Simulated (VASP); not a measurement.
A run of VASP 6.6.1:

File INCAR:

```
SYSTEM = Ti
PREC = Accurate
ENCUT = 520
EDIFF = 1E-6
ISMEAR = 0
SIGMA = 0.1
LREAL = .FALSE.
LASPH = .TRUE.
NELM = 80
ALGO = Normal
ISIF = 2
LWAVE = .FALSE.
LCHARG = .TRUE.
LDIPOL = .TRUE.
IDIPOL = 3
DIPOL = 0.5 0.5 0.500
GGA = PE
LELF = .TRUE.
LVHAR = .TRUE.
LVACPOTAV = .TRUE.
NBANDS = 71
```

Contents of KPOINTS:

```
regular mesh
0
G
  12 8 1
  0 0 0
```

The input POSCAR:

```
Ti
1.0
    2.9384580613      0.0000000000      0.0000000000
    0.0000000000      4.6506340141      0.0000000000
    0.0000000000      0.0000000000     26.0273770926
Ti
10
Direct
    0.0000000000      0.7500000000      0.2881581180
    0.5000000000      0.2500000000      0.3207491768
    0.5000000000      0.7500000000      0.3859312943
    0.0000000000      0.2500000000      0.4185223531
    0.0000000000      0.7500000000      0.4837044706
    0.5000000000      0.2500000000      0.5162955294
    0.5000000000      0.7500000000      0.5814776469
    0.0000000000      0.2500000000      0.6140687057
    0.0000000000      0.7500000000      0.6792508232
    0.5000000000      0.2500000000      0.7118418820
```

Potentials or basis: VASP PAW PBE potentials, release 64 (Ti_sv).

Command:

```console
$ cat potpaw_PBE.64/Ti_sv/POTCAR > POTCAR
$ mpirun -np 1 vasp_std > vasp.out
```

Hardware: 1 thread of Intel Xeon 8259CL, on a shared host.

Problem. Estimate the wall time of this run.

Solution. Wall time 80 min on 1 thread of Intel Xeon 8259CL, with other jobs on the host, peak memory 0.78 GiB. Counts: scf iterations 36, k points 35.
